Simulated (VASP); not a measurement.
# TiB2 (P6/mmm) in VASP: a series of runs

TiB2 is run at these levels: LDA; tasks: single point, relaxation of cell and atoms.

All numbers are computed with VASP 6.6.1; they aren't measurements. Logs are shortened: lines on timing, memory, paths and dates and some standing lists are left out, and cuts for length are marked.

## 1. The cell of the first run

Symmetry: P6/mmm, No. 191, hexagonal system. Conventional cell: a = 3.029 Å, b = 3.029 Å, c = 3.228 Å, α = 90.00°, β = 90.00°, γ = 120.00°. Within 3.1 Å of Ti (site symmetry 6/mmm) lie 12 B at 2.38 Å and 6 Ti at 3.03 Å. Within 2.4 Å of B (site symmetry -6m2) lie 3 B at 1.75 Å and 6 Ti at 2.38 Å.

## 2. Single point, LDA

Contents of INCAR:

```
SYSTEM = TiB2
ALGO = Normal ; EDIFF = 1E-6
ENCUT = 500 ; GGA_COMPAT = .FALSE.
ISIF = 2 ; ISMEAR = 0
LASPH = .TRUE. ; LCHARG = .FALSE.
LREAL = .FALSE. ; LWAVE = .FALSE.
NBANDS = 16 ; NELM = 120
PREC = Accurate ; SIGMA = 0.1
```

Contents of KPOINTS:

```
k-points
0
G
  6 6 6
  0 0 0
```

Contents of POSCAR:

```
TiB2
1.0
    3.0292000000      0.0000000000      0.0000000000
   -1.5146000000      2.6233641531      0.0000000000
    0.0000000000      0.0000000000      3.2284000000
Ti B
1 2
Direct
    0.0000000000      0.0000000000      0.0000000000
    0.3333333333      0.6666666667      0.5000000000
    0.6666666667      0.3333333333      0.5000000000
```

Potentials or basis: VASP PAW LDA potentials, release 64 (Ti_sv, B).

Launch:

```bash
> cat potpaw_LDA.64/Ti_sv/POTCAR potpaw_LDA.64/B/POTCAR > POTCAR
> mpirun -np 1 vasp_std > vasp.out
```

OUTCAR:

```text
SYSTEM = TiB2
   EDIFF = 1E-6
   ENCUT = 500
   ISIF = 2
   ISMEAR = 0
   LASPH = .TRUE.
   LREAL = .FALSE.
   NELM = 120
   PREC = Accurate

 ion  position               nearest neighbor table
   1  0.000  0.000  0.000-   2 2.38   3 2.38   2 2.38   3 2.38   2 2.38   2 2.38   3 2.38   3 2.38
                             3 2.38   3 2.38   2 2.38   2 2.38
   2  0.333  0.667  0.500-   3 1.75   3 1.75   3 1.75   1 2.38   1 2.38   1 2.38   1 2.38   1 2.38
                             1 2.38
   3  0.667  0.333  0.500-   2 1.75   2 1.75   2 1.75   1 2.38   1 2.38   1 2.38   1 2.38   1 2.38
                             1 2.38

  LATTYP: Found a hexagonal cell.
 ALAT       =     3.0292000000
 C/A-ratio  =     1.0657599366

  Lattice vectors:

 A1 = (   3.0292000000,   0.0000000000,   0.0000000000)
 A2 = (  -1.5146000000,   2.6233641531,   0.0000000000)
 A3 = (   0.0000000000,   0.0000000000,   3.2284000000)

Analysis of symmetry for initial positions (statically):
=====================================================================
 Subroutine PRICEL returns:
 Original cell was already a primitive cell.

 Routine SETGRP: Setting up the symmetry group for a
 hexagonal supercell.

 Subroutine GETGRP returns: Found 24 space group operations
 (whereof 24 operations were pure point group operations)
 out of a pool of 24 trial point group operations.

The static configuration has the point symmetry D_6h.

Analysis of symmetry for dynamics (positions and initial velocities):
=====================================================================
 Subroutine PRICEL returns:
 Original cell was already a primitive cell.

 Routine SETGRP: Setting up the symmetry group for a
 hexagonal supercell.

 Subroutine GETGRP returns: Found 24 space group operations
 (whereof 24 operations were pure point group operations)
 out of a pool of 24 trial point group operations.

The dynamic configuration has the point symmetry D_6h.

 Subroutine INISYM returns: Found 24 space group operations
 (whereof 24 operations are pure point group operations),
 and found     1 'primitive' translations

----------------------------------------------------------------------------------------

                                     Primitive cell

  volume of cell :      25.6551

  direct lattice vectors                    reciprocal lattice vectors
     3.029200000  0.000000000  0.000000000     0.330120164  0.190594965  0.000000000
    -1.514600000  2.623364153  0.000000000     0.000000000  0.381189931  0.000000000
     0.000000000  0.000000000  3.228400000     0.000000000  0.000000000  0.309750960

  length of vectors
     3.029200000  3.029200000  3.228400000     0.381189931  0.381189931  0.309750960

  position of ions in fractional coordinates (direct lattice)
     0.000000000  0.000000000  0.000000000
     0.333333333  0.666666667  0.500000000
     0.666666667  0.333333333  0.500000000

  ion indices of the primitive-cell ions
   primitive index   ion index
                 1           1
                 2           2
                 3           3

----------------------------------------------------------------------------------------

 KPOINTS: k-points

Automatic generation of k-mesh.
 Grid dimensions read from file:
 generate k-points for:    6    6    6

 Generating k-lattice:

  Cartesian coordinates                     Fractional coordinates (reciprocal lattice)
     0.055020027  0.031765828  0.000000000     0.166666667  0.000000000  0.000000000
     0.000000000  0.063531655  0.000000000     0.000000000  0.166666667  0.000000000
     0.000000000  0.000000000  0.051625160     0.000000000  0.000000000  0.166666667

  Length of vectors
     0.063531655  0.063531655  0.051625160

  Shift w.r.t. Gamma in fractional coordinates (k-lattice)
     0.000000000  0.000000000  0.000000000

 Subroutine IBZKPT returns following result:
 ===========================================

 Found     28 irreducible k-points:

 Following reciprocal coordinates:
            Coordinates               Weight
  0.000000  0.000000  0.000000      1.000000
  0.166667 -0.000000  0.000000      6.000000
  0.333333  0.000000  0.000000      6.000000
  0.500000  0.000000  0.000000      3.000000
  0.166667  0.166667  0.000000      6.000000
  0.333333  0.166667  0.000000     12.000000
[... 16 lines left out ...]
  0.166667 -0.000000  0.500000      6.000000
  0.333333  0.000000  0.500000      6.000000
 [... further k-points ...]
   k-points           NKPTS =     28   k-points in BZ     NKDIM =     28   number of bands    NBANDS=     16
   number of dos      NEDOS =    301   number of ions     NIONS =      3
   total plane-waves  NPLWV =  13824
   dimension x,y,z NGX =    24 NGY =   24 NGZ =   24
   dimension x,y,z NGXF=    48 NGYF=   48 NGZF=   48
   ions per type =               1   2
   NGX,Y,Z   is equivalent  to a cutoff of  13.17, 13.17, 12.36 a.u.
   NGXF,Y,Z  is equivalent  to a cutoff of  26.34, 26.34, 24.72 a.u.
 SYSTEM =  TiB2
   PREC   = accura    normal or accurate (medium, high low for compatibility)
   ISTART =      0    job   : 0-new  1-cont  2-samecut
   ICHARG =      2    charge: 1-file 2-atom 10-const
   ISPIN  =      1    spin polarized calculation?
   LNONCOLLINEAR =      F non collinear calculations
   LSORBIT =      F    spin-orbit coupling
   LASPH  =      T    aspherical Exc in radial PAW
   ENCUT  =  500.0 eV  36.75 Ry    6.06 a.u.   5.52  5.52  5.89*2*pi/ulx,y,z
   NELM   =    120;   NELMIN=  2; NELMDL= -5     # of ELM steps
   EDIFF  = 0.1E-05   stopping-criterion for ELM
   LREAL  =      F    real-space projection
   EDIFFG = 0.1E-04   stopping-criterion for IOM
   NSW    =      0    number of steps for IOM
   IBRION =     -1    ionic relax: 0-MD 1-quasi-New 2-CG
   NFREE  =      0    steps in history (QN), initial steepest desc. (CG)
   ISIF   =      2    stress and relaxation
   ISYM   =      2    0-nonsym 1-usesym 2-fastsym
   POTIM  = 0.5000    time-step for ionic-motion
   TEBEG  =    0.0;   TEEND  =   0.0 temperature during run
   PSTRESS=    0.0 pullay stress
   NELECT =      18.0000    total number of electrons
   NUPDOWN=      -1.0000    fix difference up-down
   EMIN   =  10.00;   EMAX   =-10.00  energy-range for DOS
   EFERMI =   0.00;   METHOD = LEGACY
   ISMEAR =     0;   SIGMA  =   0.10  broadening in eV -4-tet -1-fermi 0-gaus
   EFERMI_NEDOS =   21; number of points for ismear=-14 and -15
   IALGO  =     38    algorithm
   IMIX   =      4    mixing-type and parameters
     AMIX     =   0.40;   BMIX     =  1.00
     AMIX_MAG =   1.60;   BMIX_MAG =  1.00
  volume/ion in A,a.u.               =       8.55        57.71
  Fermi-wavevector in a.u.,A,eV,Ry     =   1.454703  2.748990 28.792122  2.116161
  Thomas-Fermi vector in A             =   2.571823
   LORBIT       =      0    0 simple, 1 ext, 2 COOP (PROOUT), +10 PAW based schemes
   GGA     = CA    functional components
   LHFCALC =     F    Hartree Fock is set to
   AEXX    =    0.0000 exact exchange contribution
   IVDW    =     0    specifies the selected vdW correction
   LEPSILON=     F    determine dielectric tensor
   LRPA    =     F    only Hartree local field effects (RPA)
 non-spin polarized calculation
 Gauss-broadening in eV      SIGMA  =   0.10
  energy-cutoff  :      500.00
  volume of cell :       25.66
 maximum number of plane-waves:       678
 NGX is ok and might be reduce to    24

 number of electron      18.0000002 magnetization

 Free energy of the ion-electron system (eV)
  ---------------------------------------------------
  ext. energy  EPLUGINS =         0.00000000
  ---------------------------------------------------
  free energy    TOTEN  =       -26.84087536 eV

  energy without entropy =      -26.83545483  energy(sigma->0) =      -26.83816509

 E-fermi :   9.6765     XC(G=0): -12.9526

 val. band max:        9.6049108296   @ k =   0.1667   0.1667   0.1667
 cond. band min:       9.6996247631   @ k =   0.1667   0.1667   0.1667
 fundamental gap:      0.0947139335
 Fermi energy:         9.6764641143

 k-point     1 :       0.0000    0.0000    0.0000
  band No.  band energies     occupation
      1     -46.3235      2.00000
      2     -23.0850      2.00000
      3     -22.7320      2.00000
      4     -22.7320      2.00000
      5      -3.3757      2.00000
      6       7.3364      2.00000
[... 8 lines left out ...]
     15      15.7193      0.00000
     16      17.0285      0.00000

 k-point     2 :       0.1667   -0.0000    0.0000
  band No.  band energies     occupation
      1     -46.3091      2.00000
      2     -23.0671      2.00000
      3     -22.8390      2.00000
      4     -22.7564      2.00000
      5      -2.8520      2.00000
      6       6.0070      2.00000
[... 8 lines left out ...]
     15      18.1147      0.00000
     16      18.1230      0.00000

 k-point     3 :       0.3333    0.0000    0.0000
  band No.  band energies     occupation
      1     -46.2802      2.00000
      2     -23.0481      2.00000
      3     -23.0313      2.00000
      4     -22.8047      2.00000
      5      -1.3897      2.00000
      6       3.4016      2.00000
[... 8 lines left out ...]
     15      17.3975      0.00000
     16      18.9067      0.00000

 k-point     4 :       0.5000    0.0000    0.0000
  band No.  band energies     occupation
      1     -46.2656      2.00000
      2     -23.1503      2.00000
      3     -23.0134      2.00000
      4     -22.8287      2.00000
      5       0.6740      2.00000
      6       0.8954      2.00000
[... 8 lines left out ...]
     15      17.4490      0.00000
     16      18.2331      0.00000
[... 324 lines left out ...]
 k-point    22 :       0.0000    0.0000    0.5000
  band No.  band energies     occupation
      1     -46.3078      2.00000
      2     -23.2910      2.00000
      3     -22.7153      2.00000
      4     -22.7153      2.00000
      5      -1.4325      2.00000
      6       2.4052      2.00000
[... 8 lines left out ...]
     15      19.9019      0.00000
     16      20.1801      0.00000

 k-point    23 :       0.1667   -0.0000    0.5000
  band No.  band energies     occupation
      1     -46.2936      2.00000
      2     -23.2670      2.00000
      3     -22.8179      2.00000
      4     -22.7381      2.00000
      5      -1.1811      2.00000
      6       3.0784      2.00000
[... 8 lines left out ...]
     15      18.8392      0.00000
     16      20.7707      0.00000

 k-point    24 :       0.3333    0.0000    0.5000
  band No.  band energies     occupation
      1     -46.2651      2.00000
      2     -23.2185      2.00000
      3     -23.0188      2.00000
      4     -22.7834      2.00000
      5      -0.4310      2.00000
      6       3.9989      2.00000
[... 8 lines left out ...]
     15      16.8660      0.00000
     16      22.7828      0.00000

 [... further k-points ...]

------------------------ aborting loop because EDIFF is reached ----------------------------------------

  FORCE on cell =-STRESS in cart. coord.  units (eV):
  Direction    XX          YY          ZZ          XY          YZ          ZX
  --------------------------------------------------------------------------------------
  -------------------------------------------------------------------------------------
  Total       -1.5015237     -1.5015237     -2.0189294      0.0000000     -0.0000000     -0.0000000
  in kB      -93.7710785    -93.7710785   -126.0833794      0.0000000     -0.0000000     -0.0000000
  external PRESSURE =    -104.5418455 kB  Pullay stress =       0.0000000 kB

 VOLUME and BASIS-vectors are now :
 -----------------------------------------------------------------------------
  energy-cutoff  :      500.00
  volume of cell :       25.66
      direct lattice vectors                 reciprocal lattice vectors
     3.029200000  0.000000000  0.000000000     0.330120164  0.190594965  0.000000000
    -1.514600000  2.623364153  0.000000000     0.000000000  0.381189931  0.000000000
     0.000000000  0.000000000  3.228400000     0.000000000  0.000000000  0.309750960

 POSITION                                       TOTAL-FORCE (eV/Angst)
 -----------------------------------------------------------------------------------
      0.00000      0.00000      0.00000         0.000000      0.000000      0.000000
     -0.00000      1.74891      1.61420        -0.000000      0.000000     -0.000000
      1.51460      0.87445      1.61420        -0.000000      0.000000      0.000000
 -----------------------------------------------------------------------------------
    total drift:                               -0.000000      0.000000      0.000000

  FREE ENERGIE OF THE ION-ELECTRON SYSTEM (eV)
  ---------------------------------------------------
  free  energy   TOTEN  =       -26.8408753568 eV

  energy  without entropy=      -26.8354548296  energy(sigma->0) =      -26.83816509
```

Wall time 5.5 s (1 thread of Intel Xeon 8481C, shared host); peak memory 0.13 GiB.

Results:

```yaml
Free_energy: -26.8409 eV
Pressure: -10.5 GPa
Band_gap_on_the_k_mesh: zero (bands 9 and 10 overlap by 0.39 eV)
```

Stress tensor (GPa, compression positive):
```
 -9.38   0.00   0.00
  0.00  -9.38   0.00
  0.00   0.00 -12.61
```

Caveat: the k points lie up to 0.40 Å⁻¹ apart.

## 3. Relaxation of cell and atoms, LDA

Contents of INCAR:

```
PREC = Accurate
ENCUT = 500
EDIFF = 1E-7
ISMEAR = 0
SIGMA = 0.1
LREAL = False
LASPH = True
NELM = 120
ALGO = Normal
ISIF = 3
LWAVE = False
LCHARG = False
GGA = CA
IBRION = 2
NSW = 100
EDIFFG = -0.05
GGA_COMPAT = False
NELMIN = 4
```

Contents of KPOINTS:

```
regular mesh
0
Gamma
  9 9 6
```

POSCAR is that of step 2.

Potentials or basis: VASP PAW LDA potentials, release 64 (Ti_sv, B).

Launch:

```bash
> cat potpaw_LDA.64/Ti_sv/POTCAR potpaw_LDA.64/B/POTCAR > POTCAR
> mpirun -np 1 vasp_std > vasp.out
```

It took 30 s on 1 thread of Intel Xeon 8481C, shared host; peak memory 0.14 GiB.

The run converged. Its results:

- Free energy: -26.9221 eV
- Relaxed volume: 8.19 Å³/atom
- Relaxed cell: a = 2.996 Å, b = 2.996 Å, c = 3.159 Å, α = 90.00°, β = 90.00°, γ = 120.00°
- Space group after relaxing (to 0.1 Å): P6/mmm (No. 191)
- Energy gained by relaxing: 12.9 meV/atom
- Ionic steps: 5
- Pressure after relaxing: 0.2 GPa
- Band gap on the k mesh: zero (bands 9 and 10 overlap by 0.39 eV)

The path:
```tsv
step	energy change (eV)	largest force (eV/Å)	pressure (GPa)	volume (Å³)
1	0.0000	0.0000	-10.75	25.66
2	0.0004	0.0000	12.71	23.58
3	-0.0374	0.0000	0.07	24.59
4	-0.0374	0.0000	0.30	24.57
5	-0.0388	0.0000	0.18	24.56
```

Final structure:
```
CELL_PARAMETERS angstrom
2.99607 0.00000 0.00000
-1.49803 2.59467 0.00000
0.00000 0.00000 3.15895
ATOMIC_POSITIONS crystal
Ti 0.00000 0.00000 0.00000
B 0.33333 0.66667 0.50000
B 0.66667 0.33333 0.50000
```

Levels at points of the mesh, in eV from the Fermi level:
| k point | band 5 | band 6 | band 7 | band 8 | band 9 | band 10 | band 11 | band 12 | band 13 |
| --- | --- | --- | --- | --- | --- | --- | --- | --- | --- |
| (0.00, 0.00, 0.00) | -13.58 | -2.82 | -2.82 | -2.26 | -2.21 | 1.95 | 1.95 | 3.85 | 3.85 |
| (0.00, 0.00, 0.50) | -11.46 | -7.75 | -0.64 | -0.64 | -0.32 | -0.32 | 0.38 | 0.38 | 1.79 |

[end of part 1 of 2]

The gap in the log of VASP goes by the Fermi energy; the results here count the filled bands.